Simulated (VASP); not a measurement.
The system is ScAl3.

```xyz
4
Lattice="4.0878 0.0000 0.0000 0.0000 4.0878 0.0000 0.0000 0.0000 4.0878" Properties=species:S:1:pos:R:3 pbc="T T T"
Sc    0.0000    0.0000    0.0000
Al    2.0439    0.0000    2.0439
Al    0.0000    2.0439    2.0439
Al    2.0439    2.0439    0.0000
```

- Program: VASP 6.6.1
- Task: relaxation of cell and atoms
- Functional: PBE
- Dispersion: D3(BJ)
- Potentials or basis: VASP PAW PBE potentials, release 64 (Sc_sv, Al)
- Cutoff: 500 eV
- k mesh: 10 × 10 × 10
- Occupations: gaussian, width 0.1 eV
- Spin: no spin polarisation

At the start: pressure -2.5 GPa; volume 17.08 Å³/atom.

Q: Where does the relaxation end?

A: Over 3 steps the energy falls by 3.9 meV/atom and the volume is 16.60 Å³/atom (-2.8 %); space group Pm-3m (No. 221, to 0.1 Å) before and after.

Step by step:
```tsv
step	energy change (eV)	largest force (eV/Å)	pressure (GPa)	volume (Å³)
1	0.0000	0.0000	-2.54	68.31
2	-0.0133	0.0000	1.06	65.67
3	-0.0156	0.0000	0.00	66.39
```

Final structure:
```xyz
4
Lattice="4.0491 0.0000 0.0000 0.0000 4.0491 0.0000 0.0000 0.0000 4.0491" Properties=species:S:1:pos:R:3 pbc="T T T"
Sc    0.0000    0.0000    0.0000
Al    2.0245    0.0000    2.0245
Al    0.0000    2.0245    2.0245
Al    2.0245    2.0245    0.0000
```

Cost: the PBE+D3(BJ) cell relaxation behind this (4 atoms in its input) took 1.7 min on one MPI rank of Intel Xeon (Emerald Rapids). Command: `mpirun -np 1 vasp_std > vasp.out`. The host was shared with other jobs, which can slow a run.
